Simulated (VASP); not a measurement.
A run of VASP 6.6.1 is set up as follows.

INCAR

```
  PREC = Accurate
  ENCUT = 600
  EDIFF = 1E-6
  ISMEAR = 0
  SIGMA = 0.4
  LREAL = False
  LASPH = True
  NELM = 120
  ALGO = Normal
  ISIF = 2
  LWAVE = False
  LCHARG = False
  GGA = PE
  NBANDS = 32
  GGA_COMPAT = False
```

File KPOINTS:

```
Automatic mesh
0
Gamma
  6 6 6
```

File POSCAR:

```
VN2
1.0
   -2.1507500000      2.1507500000      2.4913500000
    2.1507500000     -2.1507500000      2.4913500000
    2.1507500000      2.1507500000     -2.4913500000
V N
2 4
Direct
    0.2500000000      0.2500000000      0.0000000000
    0.7500000000      0.7500000000      0.0000000000
    0.1151000000      0.6151000000      0.7302000000
    0.6151000000      0.8849000000      0.5000000000
    0.8849000000      0.3849000000      0.2698000000
    0.3849000000      0.1151000000      0.5000000000
```

Potentials or basis: VASP PAW PBE potentials, release 64 (V_sv, N).

The run is started by

```bash
$ cat potpaw_PBE.64/V_sv/POTCAR potpaw_PBE.64/N/POTCAR > POTCAR
$ mpirun -np 1 vasp_std > vasp.out
```

(1) Predict the band gap on the k mesh.

(2) Estimate the pressure.

(3) Predict the largest force.

Results:

(1) zero (bands 23 and 24 overlap by 0.23 eV).

(2) 0.0 GPa.

(3) 0.369 eV/Å.

Caveat: so wide a smearing shifts energies and pressures; the run has no spin polarisation.

The PBE single point behind this (6 atoms in its input) took 49 s of wall time on one MPI rank of Intel Xeon 8481C. The host was shared with other jobs, which can slow a run.
